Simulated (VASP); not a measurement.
Input of a VASP 6.6.1 run:

File INCAR:

```
SYSTEM = B15N16
PREC = Accurate
ENCUT = 520
EDIFF = 1E-6
ISMEAR = -1
SIGMA = 0.01
LREAL = Auto
LASPH = .TRUE.
NELM = 120
ALGO = Normal
ISIF = 2
LWAVE = .FALSE.
LCHARG = .FALSE.
GGA = PE
NELECT = 128.0
NBANDS = 84
GGA_COMPAT = .FALSE.
```

File KPOINTS:

```
regular mesh
0
G
  1 1 1
  0 0 0
```

Contents of POSCAR:

```
B15N16
1.0
   -3.6241103800      3.6241103800     -3.6241103800
    3.6241103800      3.6241103800      3.6241103800
    3.6241103800     -3.6241103800     -3.6241103800
B N
15 16
Direct
   -0.0018247237     -0.0019137110      0.0065885135
    0.0104283524      0.2508498375      0.7526120107
    0.0104250412      0.5036151796      0.4998577058
   -0.0018301043      0.7575764014      0.2470926396
    0.2509397906      0.0103366057      0.7526157357
    0.2509310988      0.5036038665      0.2593422665
    0.2509324785      0.7508452323     -0.0001451391
    0.5036825065      0.0103355020      0.4998578437
    0.5036963030      0.2508445949      0.2593448878
    0.4914436409      0.4913553433     -0.0068731350
    0.4914404677      0.7441015083      0.7403622458
    0.7576714592     -0.0019069507      0.2471053324
    0.7509329779      0.2508443189     -0.0001466567
    0.7441978078      0.4913509284      0.7403637634
    0.7509335298      0.7508477156      0.4998589475
   -0.0236256601     -0.0237147854      0.2252986014
   -0.0010619158      0.2508492857      0.0041279096
    0.0072105972      0.5028461633      0.7518548593
   -0.0010657788      0.7551178670      0.4998550844
    0.2509338581     -0.0011542143      0.0041257022
    0.2509324785      0.2508436291      0.7744121193
    0.2509276497      0.5254021816      0.4998503936
    0.2509160607      0.7551094512      0.2478502048
    0.5029300460      0.0071071235      0.7518515482
    0.5254921347      0.2508469403      0.4998530150
    0.5029380479      0.5028491985      0.2561224418
    0.4946705017      0.7465843245     -0.0044064607
    0.7551933338     -0.0011553180      0.4998537048
    0.7552032673      0.2508494236      0.2478572410
    0.7466519273      0.4945670281     -0.0044271554
    0.7466633784      0.7465723216      0.7435891067
```

Potentials or basis: VASP PAW PBE potentials, release 64 (B, N).

Launch:

```console
$ cat potpaw_PBE.64/B/POTCAR potpaw_PBE.64/N/POTCAR > POTCAR
$ mpirun -np 1 vasp_gam > vasp.out
```

Problem. Predict the largest force.

Solution. 0.026 eV/Å.

Forces on the atoms (eV/Å):
```
B   -0.007  0.024  0.007
B    0.007 -0.008  0.023
B    0.006 -0.024  0.007
B   -0.008 -0.007 -0.023
B   -0.023 -0.007 -0.007
B   -0.023  0.007  0.007
B    0.000 -0.002 -0.001
B   -0.008 -0.023 -0.007
B   -0.007  0.007  0.024
B    0.007  0.024 -0.007
B    0.008  0.008 -0.023
B    0.023 -0.007  0.008
B    0.000 -0.002  0.000
B    0.023  0.008 -0.007
B    0.000 -0.002  0.000
N    0.004  0.004 -0.003
N   -0.009  0.008 -0.003
N   -0.003 -0.008  0.009
N   -0.007  0.003 -0.008
N    0.003  0.008  0.008
N   -0.003  0.003  0.003
N   -0.003 -0.003 -0.004
N    0.003 -0.006 -0.009
N   -0.007 -0.007  0.003
N    0.003 -0.004  0.003
N   -0.008 -0.004  0.008
N   -0.004  0.007 -0.008
N    0.008  0.004  0.007
N    0.008 -0.008 -0.004
N    0.009  0.009  0.002
N    0.008 -0.002 -0.008
```

Caveat: the k points lie up to 1.23 Å⁻¹ apart; the cell carries a net charge on a neutralising background, which shifts energy and pressure.

Run time: the PBE single point behind this (31 atoms in its input) took 23 s (wall time) on one MPI rank of AMD EPYC 9R45 (Zen 5). The host was shared with other jobs.
